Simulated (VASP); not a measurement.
TlBr: single point with PBE

TlBr:

```xyz
2
Lattice="3.5680 0.0000 0.0000 0.0000 3.5680 0.0000 0.0000 0.0000 3.5680" Properties=species:S:1:pos:R:3 pbc="T T T"
Tl    0.0000    0.0000    0.0000
Br    1.7840    1.7840    1.7840
```

```json
{
 "Program": "VASP 6.6.1",
 "Task": "single point",
 "Functional": "PBE",
 "Potentials or basis": "VASP PAW PBE potentials, release 64 (Tl_d, Br)",
 "Cutoff": "500 eV",
 "k mesh": "7 × 7 × 7",
 "Occupations": "fermi-dirac, width 0.05 eV",
 "Spin": "no spin polarisation",
 "Dipole correction": "no",
 "Further INCAR settings": "ALGO = Normal; EDIFF = 1e-06; NBANDS = 17"
}
```

| Item | Value |
| --- | --- |
| Pressure | 20.0 GPa |
| Band gap on the k mesh | 1.12 eV (least direct gap 1.90 eV) |

Levels at points of the mesh, in eV from the valence-band top:
| k point | band 7 | band 8 | band 9 | band 10 | band 11 | band 12 | band 13 | band 14 |
| --- | --- | --- | --- | --- | --- | --- | --- | --- |
| (0.00, 0.00, 0.00) | -5.18 | -2.69 | -2.69 | -2.69 | 6.18 | 6.18 | 8.82 | 8.82 |

Wall time 41 s on 1 thread of Intel Xeon 8259CL, on a shared host, peak memory 0.13 GiB.

Caveat: the cell stands under pressure; spin-orbit coupling is left out, which moves the levels of the heavy elements; an odd mesh through Γ misses points on the zone boundary, where band edges can lie. A hybrid or GW would open this gap; PBE tends to underestimate it.
